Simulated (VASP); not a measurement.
# CO2: single point with PBE+D3(BJ)

CO2:

```
C O
1.0
     5.15177    0.00000    0.00000
     0.00000    5.15177    0.00000
     0.00000    0.00000    5.15177
C O
4 8
Direct
  0.00000 0.00000 0.00000
  0.50000 0.00000 0.50000
  0.50000 0.50000 0.00000
  0.00000 0.50000 0.50000
  0.13053 0.13053 0.13053
  0.36947 0.86947 0.63053
  0.63053 0.36947 0.86947
  0.86947 0.63053 0.36947
  0.86947 0.86947 0.86947
  0.63053 0.13053 0.36947
  0.36947 0.63053 0.13053
  0.13053 0.36947 0.63053
```

```yaml
Program: VASP 6.6.1
Task: single point
Functional: PBE
Dispersion: D3(BJ)
Potentials_or_basis: VASP PAW PBE potentials, release 64 (C, O)
Cutoff: 520 eV
k_mesh: 6 × 6 × 6
Occupations: gaussian, width 0.02 eV
Spin: no spin polarisation
Dipole_correction: no
Further_INCAR_settings: ALGO = Normal; EDIFF = 1e-06; NBANDS = 44
```

| Item | Value |
| --- | --- |
| Pressure | 7.8 GPa |
| Largest force | 0.648 eV/Å |
| Band gap on the k mesh | 7.14 eV |
| Dispersion energy per atom | -0.094 eV |

Forces on the atoms (eV/Å):
```
C    0.000  0.000  0.000
C    0.000  0.000  0.000
C    0.000  0.000  0.000
C    0.000  0.000  0.000
O    0.374  0.374  0.374
O   -0.374 -0.374  0.374
O    0.374 -0.374 -0.374
O   -0.374  0.374 -0.374
O   -0.374 -0.374 -0.374
O    0.374  0.374 -0.374
O   -0.374  0.374  0.374
O    0.374 -0.374  0.374
```

Levels at points of the mesh, in eV from the valence-band top:
```tsv
k point	band 29	band 30	band 31	band 32	band 33	band 34	band 35	band 36
(0.00, 0.00, 0.00)	-0.35	-0.35	0.00	0.00	7.14	7.68	7.68	7.68
(0.50, 0.00, 0.00)	-0.52	-0.52	-0.11	-0.11	7.62	7.62	7.98	7.98
(0.50, 0.50, 0.00)	-0.45	-0.45	-0.45	-0.45	7.62	7.62	7.62	7.62
(0.50, 0.50, 0.50)	-0.55	-0.55	-0.55	-0.55	7.57	7.57	7.57	7.57
```

Wall time 2.4 min on 1 thread of Oxide Virtual Turin-like Processor (shared host), peak memory 0.26 GiB.

Caveat: the cell stands under pressure. Expect the measured gap to be larger: semilocal functionals such as PBE lack the derivative discontinuity.
